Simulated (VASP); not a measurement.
## H: single point with PBE+D3(BJ)

System: H.

```
CELL_PARAMETERS angstrom
6.86829 0.00000 0.00000
0.00000 6.86829 0.00000
0.00000 0.00000 6.86829
ATOMIC_POSITIONS crystal
H 0.03359 0.06600 0.72632
H 0.04688 0.16795 0.67832
H 0.59928 0.06957 0.29483
H 0.64164 0.06042 0.39145
H 0.00245 0.50427 0.93715
H 0.04784 0.48354 0.02098
H 0.10637 0.28295 0.26634
H 0.22284 0.25469 0.26544
H 0.62010 0.40201 0.03445
H 0.52725 0.35664 0.00419
H 0.18389 0.80457 0.89867
H 0.11441 0.72270 0.91007
H 0.63383 0.59277 0.24706
H 0.57109 0.62096 0.16873
H 0.81901 0.82699 0.58576
H 0.86364 0.90845 0.52898
H 0.46355 0.72184 0.64141
H 0.44582 0.74825 0.53313
H 0.17370 0.75815 0.27730
H 0.09705 0.79943 0.32175
H 0.82965 0.43961 0.44167
H 0.92959 0.44173 0.49654
H 0.59556 0.37886 0.72018
H 0.50359 0.38478 0.67298
```

* Program: VASP 6.6.1
* Task: single point
* Functional: PBE
* Dispersion: D3(BJ)
* Potentials or basis: VASP PAW PBE potentials, release 64 (H)
* Cutoff: 400 eV
* k mesh: 1 × 1 × 1
* Occupations: fermi-dirac, width 0.05 eV
* Spin: no spin polarisation
* Dipole correction: no
* Further INCAR settings: ALGO = Normal; EDIFF = 1e-06; NBANDS = 30

```
Pressure                   : 0.9 GPa
Largest force              : 3.541 eV/Å
Dispersion energy per atom : -0.017 eV
```

Forces in eV/Å, atoms in the order of the input:
```
H    0.167  0.853 -0.321
H   -0.045 -0.696  0.412
H   -0.369  0.126 -0.818
H    0.278 -0.036  0.742
H   -1.803  0.448 -2.980
H    1.507 -0.969  3.054
H    1.803 -0.456 -0.005
H   -1.708  0.397  0.011
H    0.124 -0.235  0.010
H   -0.152 -0.351 -0.084
H    0.250  0.403 -0.117
H    0.021  0.136 -0.051
H    0.728 -0.011  1.109
H   -0.686  0.590 -0.662
H   -0.044 -0.130  0.008
H    0.015 -0.077  0.012
H   -0.160  0.217 -0.752
H    0.092 -0.130  0.751
H    2.753 -1.462 -1.578
H   -2.725  1.459  1.607
H    0.838  0.015  0.500
H   -0.837  0.008 -0.471
H    1.204 -0.136  0.458
H   -1.249  0.038 -0.836
```

Stress tensor (GPa, compression positive):
```
 0.30 -0.19  0.42
-0.19  0.64  0.27
 0.42  0.27  1.63
```

Levels at points of the mesh, in eV from the Fermi level:
```
           k point  band 8  band 9  band 10  band 11  band 12  band 13  band 14  band 15  band 16  band 17
(0.00, 0.00, 0.00)   -2.32   -2.06    -1.88    -1.58    -1.24     6.93     7.49     7.55     7.85     8.33
```

Run time: 40 s on 1 thread of Intel(R) Xeon(R) Processor (Emerald Rapids), with other jobs on the host, peak memory 0.31 GiB.

Caveat: the k points lie up to 0.91 Å⁻¹ apart, too coarse for converged energies, forces and pressures.
